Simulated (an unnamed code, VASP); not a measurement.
**Two plane-wave programs on Rb7MnO8**

The input INCAR:

```
SYSTEM = Rb7MnO8
PREC = Accurate ; ENCUT = 520
EDIFF = 1E-6 ; ISMEAR = -1
SIGMA = 0.05 ; LREAL = Auto
LASPH = .True. ; NELM = 200
ALGO = Normal ; ISIF = 2
LWAVE = .False. ; LCHARG = .False.
ISPIN = 2 ; MAGMOM = 4.5 0 0 0 0 0 0 0 0 0 0 0 0 0 0 0
LORBIT = 11 ; LMAXMIX = 4
LDAU = .True. ; LDAUTYPE = 2
LDAUL = 2 -1 -1 ; LDAUU = 3.6 0 0
LDAUJ = 0 0 0 ; LDAUPRINT = 1
NBANDS = 81 ; GGA_COMPAT = .False.
```

File KPOINTS:

```
regular mesh
0
Gamma
  2 2 2
  0 0 0
```

The input POSCAR:

```
Rb7MnO8
1.0
    8.4020000000      0.0000000000      0.0000000000
    0.0000000000      5.9830000000      0.0000000000
    0.0000000000      0.0000000000      7.0750000000
Mn Rb O
1 7 8
Direct
    0.9983360700      0.0125265000      0.2593442600
    0.5036256100      0.9976074200      0.2461665700
    0.9923699500      0.0042229100      0.7513017000
    0.5033078300      0.9962090900      0.7459111500
    0.2477463400      0.4964081300      0.7593156300
    0.7591077300      0.4992675700      0.7511118400
    0.2506119800      0.5039093700      0.2454397400
    0.7505755700      0.5007934200      0.2545945100
    0.2452438600      0.1088393800      0.5035794000
    0.7463563800      0.1317495900      0.5053170900
    0.2491496900      0.8773070000      0.5110054700
    0.7447299100      0.8709022400      0.5058079200
    0.9999040000      0.6221712600      0.9994135300
    0.4963802600      0.6113800500      0.0036540900
    0.9922271300      0.3781259700      0.0046710100
    0.4989461900      0.3703699800      0.9944856800
```

Input for the unnamed code:

```yaml
crystal:
  lattice:
    - [8.402, 0.0, 0.0]
    - [0.0, 5.983, 0.0]
    - [0.0, 0.0, 7.075]
  atoms:
    - { symbol: Mn, position: [0.99833607, 0.0125265, 0.25934426], spin: 4.5 }
    - { symbol: Rb, position: [0.50362561, 0.99760742, 0.24616657] }
    - { symbol: Rb, position: [0.99236995, 0.00422291, 0.7513017] }
    - { symbol: Rb, position: [0.50330783, 0.99620909, 0.74591115] }
    - { symbol: O, position: [0.24524386, 0.10883938, 0.5035794] }
    - { symbol: O, position: [0.74635638, 0.13174959, 0.50531709] }
    - { symbol: O, position: [0.24914969, 0.877307, 0.51100547] }
    - { symbol: O, position: [0.74472991, 0.87090224, 0.50580792] }
    - { symbol: Rb, position: [0.24774634, 0.49640813, 0.75931563] }
    - { symbol: Rb, position: [0.75910773, 0.49926757, 0.75111184] }
    - { symbol: Rb, position: [0.25061198, 0.50390937, 0.24543974] }
    - { symbol: Rb, position: [0.75057557, 0.50079342, 0.25459451] }
    - { symbol: O, position: [0.999904, 0.62217126, 0.99941353] }
    - { symbol: O, position: [0.49638026, 0.61138005, 0.00365409] }
    - { symbol: O, position: [0.99222713, 0.37812597, 0.00467101] }
    - { symbol: O, position: [0.49894619, 0.37036998, 0.99448568] }
magnetization:
  spin_polarized: true
hamiltonian:
  xc: lda
  pseudopotentials: { kind: paw }
  hubbard: { sites: [{ species: Mn, l: d, u_eff: 3.6 }] }
basis:
  ecutwfc: 420
kpoints:
  mp_grid: { grid: [2, 2, 2] }
scf:
  occupations: { method: fermi_dirac, width: 0.05 }
  lower_state_search: "off"
output:
  forces: true
  stress: true
```

Alike in both runs: task single point; functional LDA; k mesh 2 × 2 × 2; occupations fermi-dirac, width 0.05 eV; collinear spin; Hubbard terms Mn d U = 3.6 eV.

```csv
,VASP,unnamed code
version,VASP 6.6.1,unnamed code
potentials or method,"VASP PAW LDA potentials, release 64 (Mn_sv, Rb_sv, O)","PAW, plane waves, scalar-relativistic"
plane-wave cutoff (eV),520,420
valence electrons in the cell,126,126
```

|  | VASP | unnamed code | unnamed code less VASP |
| --- | --- | --- | --- |
| rms of the force components (eV/Å) | 0.710 | 0.620 | -0.0893 |
| net moment per atom (μB) | 0.37 | 0.37 | 0.000 |
| size of the moment on the site where the two differ most (μB) | 4.58 | 4.85 | +0.268 |

LDA's correlation is that of Perdew and Zunger in VASP and of Perdew and Wang (1992) in the unnamed code. Site moments also hang on the region over which each program counts them. The programs project onto different local orbitals, so the same U acts differently, and such runs can settle in different states.

The k mesh is coarse, so the values compare programs but aren't converged.

Run times:

|  | unnamed code | VASP |
| --- | --- | --- |
| wall time | 13 s | not given |
| run on | 4 threads | 1 core |
| processor | Arm Neoverse V1 | Intel Xeon Platinum 8559C (Emerald Rapids) |
| launch command | `dft run input.yaml --threads 4 --pin off --max-ram 9216MiB --backend cpu --events-out ev --progress --plain --runs-dir out` | `mpirun -np 1 vasp_std > vasp.out` |

Each time is that of a single run on a host shared with other jobs, which can slow it. A run may also have computed things that aren't shown. The unnamed code was a development build.
